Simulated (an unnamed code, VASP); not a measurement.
**Two plane-wave programs on AlP**

```xyz
2
Lattice="0.0000 2.7255 2.7255 2.7255 0.0000 2.7255 2.7255 2.7255 0.0000" Properties=species:S:1:pos:R:3 pbc="T T T"
P     4.0882    4.0882    4.0882
Al    0.0000    0.0000    0.0000
```

Alike in both runs: task single point; functional PBE; k mesh 12 × 12 × 12; occupations fermi-dirac, width 0.02 eV; no spin polarisation.

|  | VASP | unnamed code |
| --- | --- | --- |
| version | VASP 6.6.1 | unnamed code |
| potentials or method | VASP PAW PBE potentials, release 64 (P, Al) | scalar-relativistic, plane waves |
| plane-wave cutoff (eV) | 500 | 1100 |
| valence electrons in the cell | 8 | 8 |

|  | VASP | unnamed code | unnamed code less VASP |
| --- | --- | --- | --- |
| gap on the k mesh at the Fermi level (eV) | 1.57 | 1.57 | +0.001 |
| pressure (GPa) | 2.6 | 2.6 | +0.01 |

With one functional, cell and mesh, what is left measures potentials, basis and numerics. The unnamed code's warnings: stress scf threshold loose.

Cost of the runs:

- unnamed code: 7.7 s of wall time on 2 threads of an Arm Neoverse N1, started by `dft run input.yaml --threads 2 --pin off --max-ram 4096MiB --backend cpu --events-out ev --progress --plain --runs-dir out`.

Each time is that of a single run on a shared host, so it is rough. A time includes anything else that the run computed. The unnamed code was a development build. These times show the scale of the cost.
